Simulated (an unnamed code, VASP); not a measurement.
## Hf2TeW2S in VASP and in the unnamed code

```
Hf Te W S
1.0
     4.66379    0.00000    0.00000
    -2.33190    4.03896    0.00000
     0.00000    0.00000    6.24041
Hf Te W S
2 1 2 1
Cartesian
  0.0000 2.6926 3.8642
  2.3319 1.3463 2.3762
  0.0000 0.0000 0.0000
  0.0000 2.6926 0.3894
  2.3319 1.3463 5.8510
  0.0000 0.0000 3.1202
```

Alike in both runs: functional PBE; k mesh 6 × 6 × 4; occupations gaussian, width 0.1 eV; no spin polarisation.

The unnamed code relaxed the structure, and its values are those at the end. VASP's run is a single point on that final structure, the one shown.

|  | VASP | unnamed code |
| --- | --- | --- |
| version | VASP 6.6.1 | unnamed code |
| potentials or method | VASP PAW PBE potentials, release 64 (Hf_pv, Te, W_sv, S) | scalar-relativistic, plane waves, PAW |
| plane-wave cutoff (eV) | 520 | 420 |
| valence electrons in the cell | 60 | 102 |

```tsv
	VASP	unnamed code	unnamed code less VASP
gap on the k mesh at the Fermi level (eV)	none	none	-
pressure (GPa)	-0.4	-0.1	+0.33
rms of the force components (eV/Å)	0.006	0.001	-0.0043
```

A gap of «none» marks a metal or a gap that the smearing closes. The functional is the same, so the differences come from potentials, cutoffs and numerics. VASP's potentials hold 60 valence electrons a cell and the unnamed code's 102, so a difference there can come from the potentials and not from the codes.

Spin-orbit coupling is off throughout.

Run times:

|  | VASP | unnamed code |
| --- | --- | --- |
| wall time | not given | 114 s |
| run on | 1 core | 1 thread |
| processor | Intel Xeon Platinum 8488C (Sapphire Rapids) | Intel Xeon at 2.5 GHz (Skylake/Cascade Lake) |
| launch command | `mpirun -np 1 vasp_std > vasp.out` | `dft run input.yaml --threads 1 --pin off --max-ram 2560MiB --backend cpu --events-out ev --progress --plain --runs-dir out` |

Each run was timed once on a host shared with other jobs, which can slow it. The unnamed code's time covers its whole relaxation, of 5 steps. The unnamed code was a development build.
